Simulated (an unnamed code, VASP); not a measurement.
**Two plane-wave programs on TiPt3**

```
CELL_PARAMETERS angstrom
3.94818 0.00000 0.00000
0.00000 3.94818 0.00000
0.00000 0.00000 3.94818
ATOMIC_POSITIONS crystal
Ti 0.00000 0.00000 0.00000
Pt 0.00000 0.50000 0.50000
Pt 0.50000 0.00000 0.50000
Pt 0.50000 0.50000 0.00000
```

Alike in both runs: functional PBE; k mesh 6 × 6 × 6; occupations gaussian, width 0.1 eV; no spin polarisation.

The unnamed code relaxed the structure, and its values are those at the end. VASP's run is a single point on that final structure, the one shown.

|  | VASP | unnamed code |
| --- | --- | --- |
| version | VASP 6.6.1 | unnamed code |
| potentials or method | VASP PAW PBE potentials, release 64 (Ti_sv, Pt) | scalar-relativistic, plane waves, PAW |
| plane-wave cutoff (eV) | 550 | 420 |
| valence electrons in the cell | 42 | 66 |

The unnamed code gave:

| Item | Value |
| --- | --- |
| gap on the k mesh at the Fermi level (eV) | none |
| pressure (GPa) | -0.1 |

Which values does VASP return?

gap on the k mesh at the Fermi level (eV): none; pressure (GPa): -0.4.

A gap of «none» marks a metal or a gap that the smearing closes. VASP's potentials hold 42 valence electrons a cell and the unnamed code's 66, so a difference there can come from the potentials and not from the codes.

Spin-orbit coupling is off throughout.

Run times:

|  | unnamed code | VASP |
| --- | --- | --- |
| wall time | 7.8 s | not given |
| run on | 4 threads | 4 cores (one MPI rank each) |
| processor | AMD EPYC (Zen 3) | Intel Xeon Platinum 8375C (Ice Lake) |
| launch command | `dft run input.yaml --threads 4 --pin off --max-ram 10240MiB --backend cpu --events-out ev --progress --plain --runs-dir out` | `mpirun -np 4 vasp_std > vasp.out` |

Each run was timed once on a host shared with other jobs, which can slow it. The unnamed code's time covers its whole relaxation, of 5 steps. The unnamed code was a development build. These times show the scale of the cost.
